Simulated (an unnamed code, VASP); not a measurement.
Two plane-wave programs on TaZn2B3

The input INCAR:

```
  ALGO = Fast
  EDIFF = 1E-7
  EDIFFG = -0.04
  ENCUT = 600
  GGA = PE
  IBRION = 2
  ISIF = 3
  ISMEAR = 0
  LASPH = True
  LCHARG = False
  LREAL = False
  LWAVE = False
  NELM = 60
  NSW = 90
  PREC = Accurate
  SIGMA = 0.1
```

The input KPOINTS:

```
k-points
0
Gamma
  6 6 2
```

The input POSCAR:

```
TaZn2B3
1.0
    2.7916322900      0.0000000000      0.0000000000
    0.0000000000      2.7916322900      0.0000000000
    0.0000000000      0.0000000000      8.3461660600
Ta Zn B
1 2 3
Direct
    0.0000000000      0.0000000000      0.0000000000
    0.0000000000      0.0000000000      0.3342649900
    0.0000000000      0.0000000000      0.6657350100
    0.5000000000      0.5000000000      0.1837450000
    0.5000000000      0.5000000000      0.5000000000
    0.5000000000      0.5000000000      0.8162550000
```

Input for the unnamed code:

```yaml
crystal:
  lattice:
    - [2.79163229, 0.0, 0.0]
    - [0.0, 2.79163229, 0.0]
    - [0.0, 0.0, 8.34616606]
  atoms:
    - { symbol: Ta, position: [0.0, 0.0, 0.0] }
    - { symbol: Zn, position: [0.0, 0.0, 0.33426499] }
    - { symbol: Zn, position: [0.0, 0.0, 0.66573501] }
    - { symbol: B, position: [0.5, 0.5, 0.183745] }
    - { symbol: B, position: [0.5, 0.5, 0.5] }
    - { symbol: B, position: [0.5, 0.5, 0.816255] }
basis:
  ecutwfc: 420
kpoints:
  mp_grid: { grid: [6, 6, 2] }
hamiltonian:
  xc: pbe
scf:
  occupations: { method: gaussian, width: 0.1 }
  lower_state_search: "off"
output:
  forces: true
  stress: true
  eigenvalues: true
relax:
  adjacent_minimum: "off"
  f_tol: 0.04
  max_steps: 70
  cell: { stress_tol: 0.4 }
```

Change from the starting cell: species swapped into the Al3Ni2Pt type (P4/mmm, No. 123).

Alike in both runs: task relaxation of cell and atoms; functional PBE; k mesh 6 × 6 × 2; occupations gaussian, width 0.1 eV; no spin polarisation.

|  | VASP | unnamed code |
| --- | --- | --- |
| version | VASP 6.6.1 | unnamed code |
| potentials or method | VASP PAW PBE potentials, release 64 (Ta_pv, Zn, B) | scalar-relativistic, plane waves, PAW |
| plane-wave cutoff (eV) | 600 | 420 |
| valence electrons in the cell | 44 | 46 |

VASP gave:

```
gap on the k mesh at the Fermi level, each at its own relaxed structure (eV)  : none
relaxed volume (Å³/atom)                                                      : 12.53
relaxed length of the cell vector where the two differ most in proportion (Å) : 8.204
```

Question: Which values does the unnamed code return?

Answer: gap on the k mesh at the Fermi level, each at its own relaxed structure (eV): none; relaxed volume (Å³/atom): 10.95; relaxed length of the cell vector where the two differ most in proportion (Å): 7.235.

A gap of «none» marks a metal or a gap that the smearing closes. One of these differences is far larger than is usual between the two programs; its cause wasn't traced. VASP's potentials hold 44 valence electrons a cell and the unnamed code's 46, so a difference there can come from the potentials and not from the codes.

The k mesh is coarse, so the values compare programs but aren't converged. Neither program's run includes spin-orbit coupling. Noted on VASP's run: the volume moved by over 15 %.

Cost of the runs:

|  | unnamed code | VASP |
| --- | --- | --- |
| wall time | 49 s | not given |
| run on | 1 thread | 1 core |
| processor | Arm Neoverse V1 | virtual AMD Turin |
| launch command | `dft run input.yaml --threads 1 --pin off --max-ram 2560MiB --backend cpu --events-out ev --progress --plain --runs-dir out` | `mpirun -np 1 vasp_std > vasp.out` |

Each time is that of a single run on a shared host, so it is rough. The unnamed code's time covers its whole relaxation, of 12 steps. The unnamed code was a development build.
